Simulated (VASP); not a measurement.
# BeZn2Se3 (Imm2) in VASP: notebook

BeZn2Se3 is run at these levels: PBE; tasks: single point, relaxation of cell and atoms.

Everything below comes from runs of VASP 6.6.1. Logs are shortened: lines on timing, memory, paths and dates and some standing lists are left out, and cuts for length are marked.

**1. The cell of the first run**

The structure is orthorhombic, space group Imm2 (No. 44). The conventional cell has a = 3.916 Å, b = 11.743 Å, c = 5.548 Å, α = 90.00°, β = 90.00°, γ = 90.00°. Within 3.0 Å of Be (site symmetry mm2) lie 4 Se at 2.24 to 2.31 Å. Zn (site symmetry m) has 4 Se at 2.46 to 2.48 Å within 3.2 Å. Se (site symmetry mm2) has 2 Be at 2.31 Å and 2 Zn at 2.48 Å within 3.1 Å. Within 3.0 Å of Se (site symmetry m) lie 1 Be at 2.24 Å and 3 Zn at 2.46 to 2.48 Å.

**2. Single point, PBE**

The input, INCAR:

```
ALGO     = Normal         # electronic algorithm
EDIFF    = 1E-6           # SCF threshold, eV
ENCUT    = 520            # plane-wave cutoff, eV
GGA      = PE             # functional
ISIF     = 2              # what is computed and relaxed
ISMEAR   = 0              # smearing method
LASPH    = True           # aspherical terms in the spheres
LCHARG   = False          # write CHGCAR
LREAL    = False          # projectors in reciprocal space
LWAVE    = False          # write WAVECAR
NBANDS   = 31             # bands
NELM     = 60             # most SCF steps
PREC     = Accurate       # precision mode
SIGMA    = 0.15           # smearing width, eV
```

The input, KPOINTS:

```
k-points
0
Gamma
  4 4 4
```

The input, POSCAR:

```
BeZn2Se3
1.0
   -1.9578224727      5.8715768884      2.7738940247
    1.9578224727     -5.8715768884      2.7738940247
    1.9578224727      5.8715768884     -2.7738940247
Be Zn Se
1 2 3
Direct
    0.0024570376      0.0024570376      0.0000000000
    0.3368140711      0.0003225398      0.3364915313
    0.6638310084      0.0003225398      0.6635084687
    0.7820757609      0.2820757609      0.5000000000
    0.0761154248      0.2324110610      0.8437043638
    0.3887066971      0.2324110610      0.1562956362
```

Potentials or basis: VASP PAW PBE potentials, release 64 (Be, Zn, Se).

The run is started by

```sh
cat potpaw_PBE.64/Be/POTCAR potpaw_PBE.64/Zn/POTCAR potpaw_PBE.64/Se/POTCAR > POTCAR
mpirun -np 1 vasp_std > vasp.out
```

OUTCAR:

```text
EDIFF = 1E-6
   ENCUT = 520
   GGA = PE
   ISIF = 2
   ISMEAR = 0
   LASPH = True
   LREAL = False
   NELM = 60
   PREC = Accurate

 ion  position               nearest neighbor table
   1  0.002  0.002  0.000-   6 2.24   5 2.24   4 2.31   4 2.31
   2  0.337  0.000  0.336-   5 2.46   5 2.46   4 2.48   6 2.48
   3  0.664  0.000  0.664-   6 2.46   6 2.46   4 2.48   5 2.48
   4  0.782  0.282  0.500-   1 2.31   1 2.31   3 2.48   2 2.48
   5  0.076  0.232  0.844-   1 2.24   2 2.46   2 2.46   3 2.48
   6  0.389  0.232  0.156-   1 2.24   3 2.46   3 2.46   2 2.48

  LATTYP: Found a body centered orthorhombic cell.
 ALAT       =     3.9156449454
 B/A-ratio  =     1.4168261236
 C/A-ratio  =     2.9990343712

  Lattice vectors:

 A1 = (  -1.9578224727,   5.8715768884,  -2.7738940247)
 A2 = (   1.9578224727,   5.8715768884,   2.7738940247)
 A3 = (   1.9578224727,  -5.8715768884,  -2.7738940247)

Analysis of symmetry for initial positions (statically):
=====================================================================
 Subroutine PRICEL returns:
 Original cell was already a primitive cell.

 Routine SETGRP: Setting up the symmetry group for a
 body centered orthorhombic supercell.

 Subroutine GETGRP returns: Found  4 space group operations
 (whereof  4 operations were pure point group operations)
 out of a pool of  8 trial point group operations.

The static configuration has the point symmetry C_2v.

Analysis of symmetry for dynamics (positions and initial velocities):
=====================================================================
 Subroutine PRICEL returns:
 Original cell was already a primitive cell.

 Routine SETGRP: Setting up the symmetry group for a
 body centered orthorhombic supercell.

 Subroutine GETGRP returns: Found  4 space group operations
 (whereof  4 operations were pure point group operations)
 out of a pool of  8 trial point group operations.

The dynamic configuration has the point symmetry C_2v.

 Subroutine INISYM returns: Found  4 space group operations
 (whereof  4 operations are pure point group operations),
 and found     1 'primitive' translations

----------------------------------------------------------------------------------------

                                     Primitive cell

  volume of cell :     127.5493
[... 89 lines left out ...]
   NELM   =     60;   NELMIN=  2; NELMDL= -5     # of ELM steps
   EDIFF  = 0.1E-05   stopping-criterion for ELM
   LREAL  =      F    real-space projection
   EDIFFG = 0.1E-04   stopping-criterion for IOM
   NSW    =      0    number of steps for IOM
   IBRION =     -1    ionic relax: 0-MD 1-quasi-New 2-CG
   NFREE  =      0    steps in history (QN), initial steepest desc. (CG)
   ISIF   =      2    stress and relaxation
   ISYM   =      2    0-nonsym 1-usesym 2-fastsym
   POTIM  = 0.5000    time-step for ionic-motion
   TEBEG  =    0.0;   TEEND  =   0.0 temperature during run
   PSTRESS=    0.0 pullay stress
   NELECT =      44.0000    total number of electrons
   NUPDOWN=      -1.0000    fix difference up-down
   EMIN   =  10.00;   EMAX   =-10.00  energy-range for DOS
   EFERMI =   0.00;   METHOD = LEGACY
   ISMEAR =     0;   SIGMA  =   0.15  broadening in eV -4-tet -1-fermi 0-gaus
   EFERMI_NEDOS =   21; number of points for ismear=-14 and -15
   IALGO  =     38    algorithm
   IMIX   =      4    mixing-type and parameters
     AMIX     =   0.40;   BMIX     =  1.00
     AMIX_MAG =   1.60;   BMIX_MAG =  1.00
  volume/ion in A,a.u.               =      21.26       143.46
  Fermi-wavevector in a.u.,A,eV,Ry     =   1.148153  2.169694 17.935951  1.318255
  Thomas-Fermi vector in A             =   2.284829
   LORBIT       =      0    0 simple, 1 ext, 2 COOP (PROOUT), +10 PAW based schemes
   GGA     = PE    functional components
   LHFCALC =     F    Hartree Fock is set to
   AEXX    =    0.0000 exact exchange contribution
   IVDW    =     0    specifies the selected vdW correction
   LEPSILON=     F    determine dielectric tensor
   LRPA    =     F    only Hartree local field effects (RPA)
 non-spin polarized calculation
 Gauss-broadening in eV      SIGMA  =   0.15
  energy-cutoff  :      520.00
  volume of cell :      127.55
 maximum number of plane-waves:      3460
   NGX = 25   NGY = 25   NGZ = 25

 number of electron      43.9999997 magnetization

 Free energy of the ion-electron system (eV)
  ---------------------------------------------------
  ext. energy  EPLUGINS =         0.00000000
  ---------------------------------------------------
  free energy    TOTEN  =       -20.79191742 eV

  energy without entropy =      -20.79191742  energy(sigma->0) =      -20.79191742

 E-fermi :   2.6639     XC(G=0):  -9.2814

 val. band max:        1.9886556411   @ k =   0.0000   0.0000   0.0000
 cond. band min:       3.8711071875   @ k =   0.0000   0.0000   0.0000
 fundamental gap:      1.8824515464
 Fermi energy:         2.6638604610

 k-point     1 :       0.0000    0.0000    0.0000
  band No.  band energies     occupation
      1     -11.3505      2.00000
      2     -10.2398      2.00000
      3     -10.1291      2.00000
      4      -4.4674      2.00000
      5      -4.4647      2.00000
      6      -4.4427      2.00000
[... 601 lines left out ...]
     30       8.5526      0.00000
     31       8.9418      0.00000

------------------------ aborting loop because EDIFF is reached ----------------------------------------

  FORCE on cell =-STRESS in cart. coord.  units (eV):
  Direction    XX          YY          ZZ          XY          YZ          ZX
  --------------------------------------------------------------------------------------
  -------------------------------------------------------------------------------------
  Total        0.3967793      0.2115582      0.3338465      0.0000000      0.0000000      0.0000000
  in kB        4.9840414      2.6574338      4.1935277      0.0000000      0.0000000      0.0000000
  external PRESSURE =       3.9450010 kB  Pullay stress =       0.0000000 kB

 VOLUME and BASIS-vectors are now :
 -----------------------------------------------------------------------------
  energy-cutoff  :      520.00
  volume of cell :      127.55
      direct lattice vectors                 reciprocal lattice vectors
    -1.957822473  5.871576888  2.773894025     0.000000000  0.085156000  0.180252020
     1.957822473 -5.871576888  2.773894025     0.255385770  0.000000000  0.180252020
     1.957822473  5.871576888 -2.773894025     0.255385770  0.085156000  0.000000000

 POSITION                                       TOTAL-FORCE (eV/Angst)
 -----------------------------------------------------------------------------------
      0.00000      0.00000      0.01363         0.000000     -0.000000     -0.040215
      0.00000      3.95147      0.00179         0.000000      0.013726      0.020950
      0.00000      7.79168      0.00179         0.000000     -0.013726      0.020950
      0.00000      5.87158      1.56490        -0.000000      0.000000      0.040189
      1.95782      4.03617     -1.48453        -0.000000     -0.019368     -0.020937
      0.00000      1.83540      1.28937         0.000000      0.019368     -0.020937
 -----------------------------------------------------------------------------------
    total drift:                               -0.000008     -0.000016     -0.000013

  FREE ENERGIE OF THE ION-ELECTRON SYSTEM (eV)
  ---------------------------------------------------
  free  energy   TOTEN  =       -20.7919174236 eV

  energy  without entropy=      -20.7919174236  energy(sigma->0) =      -20.79191742
```

Wall time 96 s (1 thread of Intel Xeon Platinum 8124M at 3.00GHz (Skylake/Cascade Lake), shared host); peak memory 0.37 GiB.

What came out:

| Item | Value |
| --- | --- |
| Free energy | -20.7919 eV |
| Pressure | 0.4 GPa |
| Largest force | 0.040 eV/Å |
| Band gap on the k mesh | 1.88 eV |

Forces in eV/Å, atoms in the order of the input:
```
Be   0.000  0.000 -0.040
Zn   0.000  0.014  0.021
Zn   0.000 -0.014  0.021
Se   0.000  0.000  0.040
Se   0.000 -0.019 -0.021
Se   0.000  0.019 -0.021
```

Levels at points of the mesh, in eV from the valence-band top:
```
           k point  band 20  band 21  band 22  band 23  band 24  band 25
(0.00, 0.00, 0.00)    -0.13    -0.10     0.00     1.88     3.58     4.29
(0.50, 0.00, 0.00)    -0.99    -0.84    -0.71     2.74     3.90     4.08
(0.00, 0.50, 0.00)    -1.97    -0.91    -0.90     2.72     4.90     5.07
(0.50, 0.50, 0.00)    -2.29    -1.58    -1.55     2.84     3.26     4.92
(0.50, 0.50, 0.50)    -1.43    -0.57    -0.23     2.67     3.45     3.99
```

Caveat: the k points lie up to 0.42 Å⁻¹ apart.

**3. Relaxation of cell and atoms, PBE**

This run uses another cell than the first one, of 20.21 Å³/atom.

The input, INCAR:

```
SYSTEM = BeZn2Se3
ALGO     = Normal         ! electronic algorithm
EDIFF    = 1E-6           ! SCF threshold, eV
EDIFFG   = -0.08          ! ionic threshold
ENCUT    = 600            ! plane-wave cutoff, eV
GGA      = PE             ! functional
IBRION   = 2              ! ionic algorithm
ISIF     = 3              ! what is computed and relaxed
ISMEAR   = 0              ! smearing method
LASPH    = .True.         ! aspherical terms in the spheres
LCHARG   = .False.        ! write CHGCAR
LREAL    = .False.        ! projectors in reciprocal space
LWAVE    = .False.        ! write WAVECAR
NELM     = 60             ! most SCF steps
NSW      = 36             ! ionic steps
PREC     = Accurate       ! precision mode
SIGMA    = 0.15           ! smearing width, eV
```

The input, KPOINTS:

```
k-points
0
Gamma
  4 4 4
  0 0 0
```

The input, POSCAR:

```
BeZn2Se3
1.0
   -1.9250000000      5.7800000000      2.7250000000
    1.9250000000     -5.7800000000      2.7250000000
    1.9250000000      5.7800000000     -2.7250000000
Be Zn Se
1 2 3
Direct
    0.0000000000      0.0000000000      0.0000000000
    0.3333300000      0.0000000000      0.3333300000
    0.6666700000      0.0000000000      0.6666700000
    0.7500000000      0.2500000000      0.5000000000
    0.0833300000      0.2500000000      0.8333300000
    0.4166700000      0.2500000000      0.1666700000
```

Potentials or basis: VASP PAW PBE potentials, release 64 (Be, Zn, Se).

The run is started by

```sh
cat potpaw_PBE.64/Be/POTCAR potpaw_PBE.64/Zn/POTCAR potpaw_PBE.64/Se/POTCAR > POTCAR
mpirun -np 1 vasp_std > vasp.out
```

OUTCAR:

```text
SYSTEM = BeZn2Se3
   EDIFF = 1E-6
   EDIFFG = -0.08
   ENCUT = 600
   GGA = PE
   IBRION = 2
   ISIF = 3
   ISMEAR = 0
   LASPH = .True.
   LREAL = .False.
   NELM = 60
   NSW = 36
   PREC = Accurate

 ion  position               nearest neighbor table
   1  0.000  0.000  0.000-   4 2.36   4 2.36   6 2.36   5 2.36
   2  0.333  0.000  0.333-   5 2.36   5 2.36   6 2.36   4 2.36
   3  0.667  0.000  0.667-   6 2.36   6 2.36   5 2.36   4 2.36
   4  0.750  0.250  0.500-   1 2.36   1 2.36   2 2.36   3 2.36
   5  0.083  0.250  0.833-   2 2.36   2 2.36   3 2.36   1 2.36
   6  0.417  0.250  0.167-   3 2.36   3 2.36   2 2.36   1 2.36

  LATTYP: Found a body centered orthorhombic cell.
 ALAT       =     3.8500000000
 B/A-ratio  =     1.4155844156
 C/A-ratio  =     3.0025974026

  Lattice vectors:
[... 189 lines left out ...]
  -------------------------------------------------------------------------------------
  Total        4.5285718      4.0653519      4.0702765      0.0000000      0.0000000      0.0000000
  in kB       59.8255600     53.7061045     53.7711618      0.0000000      0.0000000      0.0000000
  external PRESSURE =      55.7676088 kB  Pullay stress =       0.0000000 kB
[... 267 lines left out ...]
--------------------------------------- Ionic step        8  -------------------------------------------

 number of electron      44.0000000 magnetization

 Free energy of the ion-electron system (eV)
  ---------------------------------------------------
  ext. energy  EPLUGINS =         0.00000000
  ---------------------------------------------------
  free energy    TOTEN  =       -20.79027329 eV

  energy without entropy =      -20.79027329  energy(sigma->0) =      -20.79027329

 E-fermi :   2.5944     XC(G=0):  -9.2578

 val. band max:        1.9351499143   @ k =   0.0000   0.0000   0.0000
 cond. band min:       3.7997850978   @ k =   0.0000   0.0000   0.0000
 fundamental gap:      1.8646351836
 Fermi energy:         2.5943708652

 k-point     1 :       0.0000    0.0000    0.0000
  band No.  band energies     occupation
      1     -11.3628      2.00000
      2     -10.2640      2.00000
      3     -10.1567      2.00000
      4      -4.4964      2.00000
      5      -4.4954      2.00000
      6      -4.4711      2.00000
[... 544 lines left out ...]
  FREE ENERGIE OF THE ION-ELECTRON SYSTEM (eV)
  ---------------------------------------------------
  free  energy   TOTEN  =       -20.7902732914 eV

  energy  without entropy=      -20.7902732914  energy(sigma->0) =      -20.79027329

 reached required accuracy - stopping structural energy minimisation
```

OSZICAR:

```text
N       E                     dE             d eps       ncg     rms          rms(c)
DAV:   1     0.318173615748E+03    0.31817E+03   -0.22165E+04   936   0.201E+03
DAV:   2     0.163511793311E+02   -0.30182E+03   -0.29549E+03   960   0.397E+02
DAV:   3    -0.198132215304E+02   -0.36164E+02   -0.35478E+02  1100   0.132E+02
DAV:   4    -0.209913278708E+02   -0.11781E+01   -0.11764E+01  1142   0.221E+01
[... 68 lines left out ...]
DAV:   2    -0.207911315257E+02    0.10399E-02   -0.85083E-03  1164   0.106E+00    0.185E-01
DAV:   3    -0.207902853775E+02    0.84615E-03   -0.12938E-03  1242   0.368E-01    0.565E-02
DAV:   4    -0.207902733125E+02    0.12065E-04   -0.42997E-04  1042   0.154E-01    0.205E-02
DAV:   5    -0.207902730508E+02    0.26172E-06   -0.35202E-05  1176   0.533E-02    0.110E-02
DAV:   6    -0.207902732914E+02   -0.24057E-06   -0.50813E-06   940   0.319E-02
   8 F= -.20790273E+02 E0= -.20790273E+02  d E =-.361734E-02
```

Wall time 9.9 min (1 thread of Intel Xeon Platinum 8124M at 3.00GHz (Skylake/Cascade Lake), shared host); peak memory 0.46 GiB.

Results:

| Quantity | Value |
| --- | --- |
| Free energy | -20.7903 eV |
| Relaxed volume | 21.37 Å³/atom |
| Relaxed cell | a = 6.798 Å, b = 6.798 Å, c = 6.798 Å, α = 146.47°, β = 60.02°, γ = 131.76° |
| Space group after relaxing (to 0.1 Å) | Imm2 (No. 44) |
| Energy gained by relaxing | 87.4 meV/atom |
| Ionic steps | 8 |
| Pressure after relaxing | 0.1 GPa |
| Largest force after relaxing | 0.060 eV/Å |
| Band gap on the k mesh | 1.86 eV |

Forces on the atoms (eV/Å):
```
Be   0.000  0.000  0.052
Zn   0.000  0.043  0.031
Zn   0.000 -0.043  0.031
Se   0.000  0.000 -0.006
Se   0.000 -0.027 -0.054
Se   0.000  0.027 -0.054
```

The path:
| step | energy change (eV) | largest force (eV/Å) | pressure (GPa) | volume (Å³) |
| --- | --- | --- | --- | --- |
| 1 | 0.0000 | 1.8380 | 5.58 | 121.28 |
| 2 | -0.3927 | 0.6788 | -2.18 | 134.05 |
| 3 | -0.3928 | 0.7011 | -1.98 | 133.68 |
| 4 | -0.4948 | 0.3403 | -0.91 | 130.58 |
| 5 | -0.5210 | 0.1361 | 0.11 | 128.14 |
| 6 | -0.5210 | 0.1356 | 0.01 | 128.25 |
| 7 | -0.5234 | 0.0975 | 0.07 | 128.24 |
| 8 | -0.5246 | 0.0598 | 0.06 | 128.24 |

Final structure:
```
CELL_PARAMETERS angstrom
-1.96092 5.88617 2.77764
1.96092 -5.88617 2.77764
1.96092 5.88617 -2.77764
ATOMIC_POSITIONS crystal
Be 0.99998 0.99998 0.00000
Zn 0.33635 0.00082 0.33554
Zn 0.66528 0.00082 0.66446
Se 0.78179 0.28179 0.50000
Se 0.07745 0.23330 0.84415
Se 0.38914 0.23330 0.15585
```

Caveat: the k points lie up to 0.42 Å⁻¹ apart in the final cell; the relaxation stopped at a loose force limit of 0.08 eV/Å, so its end isn't a converged minimum.
